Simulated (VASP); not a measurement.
Write the native input for VASP 6.6.1 that does the following.

- Task: single point
- Functional: PBE
- Dispersion: D3(BJ)
- Potentials or basis: VASP PAW PBE potentials, release 64 (Ir)
- Cutoff: 500 eV
- k mesh: 18 × 18 × 18
- Occupations: gaussian, width 0.1 eV
- Spin: no spin polarisation
- Dipole correction: no
- Further INCAR settings: ALGO = Normal; EDIFF = 1e-06; NBANDS = 10

The structure of Ir lies in POSCAR:

```
Ir
1.0
    0.0000000000      1.9200980766      1.9200980766
    1.9200980766      0.0000000000      1.9200980766
    1.9200980766      1.9200980766      0.0000000000
Ir
1
Direct
    0.0000000000      0.0000000000      0.0000000000
```

These files were run (other wordings do the same):

INCAR

```
  PREC = Accurate
  ENCUT = 500
  EDIFF = 1E-6
  ISMEAR = 0
  SIGMA = 0.1
  LREAL = False
  LASPH = True
  NELM = 120
  ALGO = Normal
  ISIF = 2
  LWAVE = False
  LCHARG = False
  GGA = PE
  IVDW = 12
  NBANDS = 10
  GGA_COMPAT = False
```

KPOINTS

```
regular mesh
0
Gamma
  18 18 18
```

Potentials or basis: VASP PAW PBE potentials, release 64 (Ir).

The run is started by

```sh
$ cat potpaw_PBE.64/Ir/POTCAR > POTCAR
$ mpirun -np 1 vasp_std > vasp.out
```

Results of the run:

```yaml
Pressure: 0.7 GPa
Band_gap_on_the_k_mesh: zero (an odd number of electrons rules out a gap without spin polarisation)
Dispersion_energy_per_atom: -0.735 eV
```

Caveat: spin-orbit coupling is left out, which moves the levels of the heavy elements.

Wall time 34 s on 1 thread of Intel Xeon 8259CL, on a shared host, peak memory 0.16 GiB.
